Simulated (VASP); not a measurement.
# Na2Zr (Fd-3m) in VASP: relaxation of cell and atoms with PBE

Aim: the relaxation of cell and atoms of Na2Zr with PBE.

Everything below comes from runs of VASP 6.6.1. Logs are shortened: lines on timing, memory, paths and dates and some standing lists are left out, and cuts for length are marked.

### 1 The cell of the first run

It takes space group Fd-3m (No. 227, cubic). The conventional cell has a = 7.750 Å, b = 7.750 Å, c = 7.750 Å, α = 90.00°, β = 90.00°, γ = 90.00°. Na (site symmetry -3m) has 6 Na at 2.74 Å and 6 Zr at 3.21 Å within 3.6 Å. Zr (site symmetry -43m) has 12 Na at 3.21 Å and 4 Zr at 3.36 Å within 4.2 Å.

### 2 Relaxation of cell and atoms, PBE

The input, INCAR:

```
SYSTEM = Na2Zr
ALGO     = Normal         ! electronic algorithm
EDIFF    = 1E-7           ! SCF threshold, eV
EDIFFG   = -0.04          ! ionic threshold
ENCUT    = 1130           ! plane-wave cutoff, eV
GGA      = PE             ! functional
GGA_COMPAT= .False.      
IBRION   = 2              ! ionic algorithm
ISIF     = 3              ! what is computed and relaxed
ISMEAR   = 0              ! smearing method
LASPH    = .True.         ! aspherical terms in the spheres
LCHARG   = .False.        ! write CHGCAR
LREAL    = .False.        ! projectors in reciprocal space
LWAVE    = .False.        ! write WAVECAR
NELM     = 120            ! most SCF steps
NELMIN   = 4            
NSW      = 90             ! ionic steps
PREC     = Accurate       ! precision mode
SIGMA    = 0.1            ! smearing width, eV
```

The input, KPOINTS:

```
k-points
0
Gamma
  4 4 4
  0 0 0
```

The input, POSCAR:

```
Na2Zr
1.0
    0.0000000000      3.8747957140      3.8747957140
    3.8747957140      0.0000000000      3.8747957140
    3.8747957140      3.8747957140      0.0000000000
Na Zr
4 2
Direct
    0.6250000000      0.6250000000      0.6250000000
    0.1250000000      0.6250000000      0.6250000000
    0.6250000000      0.6250000000      0.1250000000
    0.6250000000      0.1250000000      0.6250000000
    0.0000000000      0.0000000000      0.0000000000
    0.2500000000      0.2500000000      0.2500000000
```

Potentials or basis: VASP PAW PBE potentials, release 64 (Na_sv, Zr_sv).

On the command line:

```sh
cat potpaw_PBE.64/Na_sv/POTCAR potpaw_PBE.64/Zr_sv/POTCAR > POTCAR
mpirun -np 1 vasp_std > vasp.out
```

OUTCAR:

```text
SYSTEM = Na2Zr
   EDIFF = 1E-7
   EDIFFG = -0.04
   ENCUT = 1130
   GGA = PE
   IBRION = 2
   ISIF = 3
   ISMEAR = 0
   LASPH = .True.
   LREAL = .False.
   NELM = 120
   NELMIN = 4
   NSW = 90
   PREC = Accurate

 ion  position               nearest neighbor table
   1  0.625  0.625  0.625-
   2  0.125  0.625  0.625-
   3  0.625  0.625  0.125-
   4  0.625  0.125  0.625-
   5  0.000  0.000  0.000-   6 3.36   6 3.36   6 3.36   6 3.36
   6  0.250  0.250  0.250-   5 3.36   5 3.36   5 3.36   5 3.36

  LATTYP: Found a face centered cubic cell.
 ALAT       =     7.7495914280

  Lattice vectors:

 A1 = (   0.0000000000,   3.8747957140,   3.8747957140)
 A2 = (   3.8747957140,   0.0000000000,   3.8747957140)
 A3 = (   3.8747957140,   3.8747957140,   0.0000000000)

Analysis of symmetry for initial positions (statically):
=====================================================================
 Subroutine PRICEL returns:
 Original cell was already a primitive cell.

 Routine SETGRP: Setting up the symmetry group for a
 face centered cubic supercell.

 Subroutine GETGRP returns: Found 48 space group operations
 (whereof 24 operations were pure point group operations)
 out of a pool of 48 trial point group operations.

The static configuration has the point symmetry T_d .
 The point group associated with its full space group is O_h .

Analysis of symmetry for dynamics (positions and initial velocities):
=====================================================================
 Subroutine PRICEL returns:
 Original cell was already a primitive cell.

 Routine SETGRP: Setting up the symmetry group for a
 face centered cubic supercell.

 Subroutine GETGRP returns: Found 48 space group operations
 (whereof 24 operations were pure point group operations)
 out of a pool of 48 trial point group operations.

The dynamic configuration has the point symmetry T_d .
 The point group associated with its full space group is O_h .

 Subroutine INISYM returns: Found 48 space group operations
 (whereof 24 operations are pure point group operations),
 and found     1 'primitive' translations

----------------------------------------------------------------------------------------

                                     Primitive cell

  volume of cell :     116.3527

  direct lattice vectors                    reciprocal lattice vectors
     0.000000000  3.874795714  3.874795714    -0.129039061  0.129039061  0.129039061
     3.874795714  0.000000000  3.874795714     0.129039061 -0.129039061  0.129039061
     3.874795714  3.874795714  0.000000000     0.129039061  0.129039061 -0.129039061

  length of vectors
     5.479788650  5.479788650  5.479788650     0.223502210  0.223502210  0.223502210

  position of ions in fractional coordinates (direct lattice)
[... 57 lines left out ...]
   ions per type =               4   2
   NGX,Y,Z   is equivalent  to a cutoff of  18.20, 18.20, 18.20 a.u.
   NGXF,Y,Z  is equivalent  to a cutoff of  36.41, 36.41, 36.41 a.u.
 SYSTEM =  Na2Zr
   PREC   = accura    normal or accurate (medium, high low for compatibility)
   ISTART =      0    job   : 0-new  1-cont  2-samecut
   ICHARG =      2    charge: 1-file 2-atom 10-const
   ISPIN  =      1    spin polarized calculation?
   LNONCOLLINEAR =      F non collinear calculations
   LSORBIT =      F    spin-orbit coupling
   LASPH  =      T    aspherical Exc in radial PAW
   ENCUT  = 1130.0 eV  83.05 Ry    9.11 a.u.  15.02 15.02 15.02*2*pi/ulx,y,z
   NELM   =    120;   NELMIN=  4; NELMDL= -5     # of ELM steps
   EDIFF  = 0.1E-06   stopping-criterion for ELM
   LREAL  =      F    real-space projection
   EDIFFG = -.4E-01   stopping-criterion for IOM
   NSW    =     90    number of steps for IOM
   IBRION =      2    ionic relax: 0-MD 1-quasi-New 2-CG
   NFREE  =      1    steps in history (QN), initial steepest desc. (CG)
   ISIF   =      3    stress and relaxation
   ISYM   =      2    0-nonsym 1-usesym 2-fastsym
   POTIM  = 0.5000    time-step for ionic-motion
   TEBEG  =    0.0;   TEEND  =   0.0 temperature during run
   PSTRESS=    0.0 pullay stress
   NELECT =      60.0000    total number of electrons
   NUPDOWN=      -1.0000    fix difference up-down
   EMIN   =  10.00;   EMAX   =-10.00  energy-range for DOS
   EFERMI =   0.00;   METHOD = LEGACY
   ISMEAR =     0;   SIGMA  =   0.10  broadening in eV -4-tet -1-fermi 0-gaus
   EFERMI_NEDOS =   21; number of points for ismear=-14 and -15
   IALGO  =     38    algorithm
   IMIX   =      4    mixing-type and parameters
     AMIX     =   0.40;   BMIX     =  1.00
     AMIX_MAG =   1.60;   BMIX_MAG =  1.00
  volume/ion in A,a.u.               =      19.39       130.86
  Fermi-wavevector in a.u.,A,eV,Ry     =   1.312804  2.480839 23.449007  1.723453
  Thomas-Fermi vector in A             =   2.443171
   LORBIT       =      0    0 simple, 1 ext, 2 COOP (PROOUT), +10 PAW based schemes
   GGA     = PE    functional components
   LHFCALC =     F    Hartree Fock is set to
   AEXX    =    0.0000 exact exchange contribution
   IVDW    =     0    specifies the selected vdW correction
   LEPSILON=     F    determine dielectric tensor
   LRPA    =     F    only Hartree local field effects (RPA)
 conjugate gradient relaxation of ions
 non-spin polarized calculation
 Gauss-broadening in eV      SIGMA  =   0.10
  energy-cutoff  :     1130.00
  volume of cell :      116.35
 maximum number of plane-waves:     10086
   NGX = 31   NGY = 31   NGZ = 31

--------------------------------------- Ionic step        1  -------------------------------------------

 number of electron      59.9999999 magnetization

 Free energy of the ion-electron system (eV)
  ---------------------------------------------------
  ext. energy  EPLUGINS =         0.00000000
  ---------------------------------------------------
  free energy    TOTEN  =       -16.18005942 eV

  energy without entropy =      -16.11288518  energy(sigma->0) =      -16.14647230

 E-fermi :   5.8572     XC(G=0):  -9.7408

 val. band max:        5.8554226607   @ k =   0.5000   0.5000   0.0000
 cond. band min:       5.8587741994   @ k =   0.5000   0.2500   0.0000
 fundamental gap:      0.0033515388
 Fermi energy:         5.8572177096

 k-point     1 :       0.0000    0.0000    0.0000
  band No.  band energies     occupation
      1     -46.7420      2.00000
      2     -46.6748      2.00000
      3     -46.6748      2.00000
      4     -46.6748      2.00000
      5     -42.9296      2.00000
      6     -42.8768      2.00000
[... 420 lines left out ...]
--------------------------------------- Ionic step        4  -------------------------------------------

 number of electron      60.0000008 magnetization

 Free energy of the ion-electron system (eV)
  ---------------------------------------------------
  ext. energy  EPLUGINS =         0.00000000
  ---------------------------------------------------
  free energy    TOTEN  =       -17.49593963 eV

  energy without entropy =      -17.39154382  energy(sigma->0) =      -17.44374172

 E-fermi :   3.7506     XC(G=0):  -8.6648

 val. band max:        3.7413372384   @ k =  -0.2500   0.2500   0.0000
 cond. band min:       3.7626446353   @ k =   0.5000   0.2500   0.0000
 fundamental gap:      0.0213073969
 Fermi energy:         3.7505571042

 k-point     1 :       0.0000    0.0000    0.0000
  band No.  band energies     occupation
      1     -48.5574      2.00000
      2     -48.5345      2.00000
      3     -48.5345      2.00000
      4     -48.5345      2.00000
      5     -45.7566      2.00000
      6     -45.7420      2.00000
[... 334 lines left out ...]
  FREE ENERGIE OF THE ION-ELECTRON SYSTEM (eV)
  ---------------------------------------------------
  free  energy   TOTEN  =       -17.4959396318 eV

  energy  without entropy=      -17.3915438175  energy(sigma->0) =      -17.44374172

 reached required accuracy - stopping structural energy minimisation
```

OSZICAR:

```text
N       E                     dE             d eps       ncg     rms          rms(c)
DAV:   1     0.117951931755E+04    0.11795E+04   -0.51709E+04   576   0.302E+03
DAV:   2     0.101472907456E+03   -0.10780E+04   -0.10515E+04   660   0.735E+02
DAV:   3    -0.101604417964E+02   -0.11163E+03   -0.10984E+03   872   0.213E+02
[... 52 lines left out ...]
DAV:   7    -0.174959372704E+02    0.10319E-05   -0.73119E-05   680   0.307E-02    0.420E-03
DAV:   8    -0.174959392605E+02   -0.19900E-05   -0.65018E-06   660   0.113E-02    0.231E-03
DAV:   9    -0.174959394814E+02   -0.22094E-06   -0.71647E-07   512   0.561E-03    0.891E-04
DAV:  10    -0.174959396989E+02   -0.21754E-06   -0.99364E-08   388   0.196E-03    0.338E-04
DAV:  11    -0.174959396318E+02    0.67110E-07   -0.23214E-08   336   0.110E-03
   4 F= -.17495940E+02 E0= -.17443742E+02  d E =-.131588E+01
```

CONTCAR:

```text
Na2Zr
   1.00000000000000
    -0.0000000000000000    4.2529142050478583    4.2529142050478583
     4.2529142050478583   -0.0000000000000000    4.2529142050478583
     4.2529142050478583    4.2529142050478583   -0.0000000000000000
  Na              Zr
     4     2
Direct
     0.6250000000000000    0.6250000000000000    0.6250000000000000
     0.1250000000000000    0.6250000000000000    0.6250000000000000
     0.6250000000000000    0.6250000000000000    0.1250000000000000
     0.6250000000000000    0.1250000000000000    0.6250000000000000
     0.0000000000000000    0.0000000000000000    0.0000000000000000
     0.2500000000000000    0.2500000000000000    0.2500000000000000

  0.00000000E+00  0.00000000E+00  0.00000000E+00
  0.00000000E+00  0.00000000E+00  0.00000000E+00
  0.00000000E+00  0.00000000E+00  0.00000000E+00
  0.00000000E+00  0.00000000E+00  0.00000000E+00
  0.00000000E+00  0.00000000E+00  0.00000000E+00
  0.00000000E+00  0.00000000E+00  0.00000000E+00
```

Run time: 7.4 min. Hardware: 1 thread of Intel Xeon Platinum 8375C at 2.90GHz (Ice Lake), shared host; peak memory 0.57 GiB.

Results:

| Item | Value |
| --- | --- |
| Free energy | -17.4959 eV |
| Relaxed volume | 25.64 Å³/atom |
| Relaxed cell | a = 6.015 Å, b = 6.015 Å, c = 6.015 Å, α = 60.00°, β = 60.00°, γ = 60.00° |
| Space group after relaxing (to 0.1 Å) | Fd-3m (No. 227) |
| Energy gained by relaxing | 219.3 meV/atom |
| Ionic steps | 4 |
| Pressure after relaxing | 0.0 GPa |
| Band gap on the k mesh | zero (bands 30 and 31 overlap by 0.15 eV) |

Step by step:
```
step  energy change (eV)  largest force (eV/Å)  pressure (GPa)  volume (Å³)
   1              0.0000                0.0000           14.18       116.35
   2             -1.2927                0.0000            1.26       147.70
   3             -1.3147                0.0000           -0.26       155.23
   4             -1.3159                0.0000           -0.01       153.85
```

Final structure:
```
Na Zr
1.0
     0.00000    4.25291    4.25291
     4.25291    0.00000    4.25291
     4.25291    4.25291    0.00000
Na Zr
4 2
Direct
  0.62500 0.62500 0.62500
  0.12500 0.62500 0.62500
  0.62500 0.62500 0.12500
  0.62500 0.12500 0.62500
  0.00000 0.00000 0.00000
  0.25000 0.25000 0.25000
```

Caveat: the volume moved by over 15 % at a fixed basis, so the end points are rough.

The gap in the log of VASP goes by the Fermi energy; the results here count the filled bands.